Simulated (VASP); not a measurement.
A run of VASP 6.6.1 is set up as follows.

Contents of POSCAR:

```
TePb
1.0
    0.0000000000      3.2461026493      3.2461026493
    3.2461026493      0.0000000000      3.2461026493
    3.2461026493      3.2461026493      0.0000000000
Pb Te
1 1
Direct
    0.0000000000      0.0000000000      0.0000000000
    0.5000000000      0.5000000000      0.5000000000
```

Contents of INCAR.step1:

```
ALGO = Normal
EDIFF = 1E-5
ENCUT = 550
GGA = PE
GGA_COMPAT = F
ISMEAR = 0
LASPH = T
LCHARG = F
LREAL = F
LWAVE = T
NBANDS = 17
NELM = 120
PREC = Accurate
SIGMA = 0.02
```

INCAR.step2

```
ALGO = Normal
BPARAM = 11.95
CPARAM = 0.0093
EDIFF = 1E-6
ENCUT = 550
GGA_COMPAT = F
ISIF = 2
ISMEAR = 0
ISTART = 1
IVDW_NL = 2
LASPH = T
LCHARG = F
LMIXTAU = T
LREAL = F
LUSE_VDW = T
LWAVE = F
METAGGA = R2SCAN
NBANDS = 17
NELM = 120
PREC = Accurate
SIGMA = 0.02
```

Contents of KPOINTS:

```
k-points
0
Gamma
  8 8 8
```

Potentials or basis: VASP PAW PBE potentials, release 64 (Pb_d, Te).

Run with:

```sh
$ cat potpaw_PBE.64/Pb_d/POTCAR potpaw_PBE.64/Te/POTCAR > POTCAR
$ cp INCAR.step1 INCAR
$ mpirun -np 1 vasp_std > vasp.out
$ cp INCAR.step2 INCAR
$ mpirun -np 1 vasp_std > vasp.out
```

Problem. Predict the pressure.

Solution. 0.1 GPa.

Problem. What does it give for the band gap on the k mesh?

Solution. 1.02 eV.

Caveat: the PAW data sets were made with another functional, which shifts forces and pressure a little; spin-orbit coupling is left out, which moves the levels of the heavy elements. A k mesh can miss the band edges.

Time and hardware: the VASP run behind this (2 atoms in its input) took 5.5 min of wall time on one MPI rank of Intel Xeon 8481C. The host was shared with other jobs, which can slow a run.
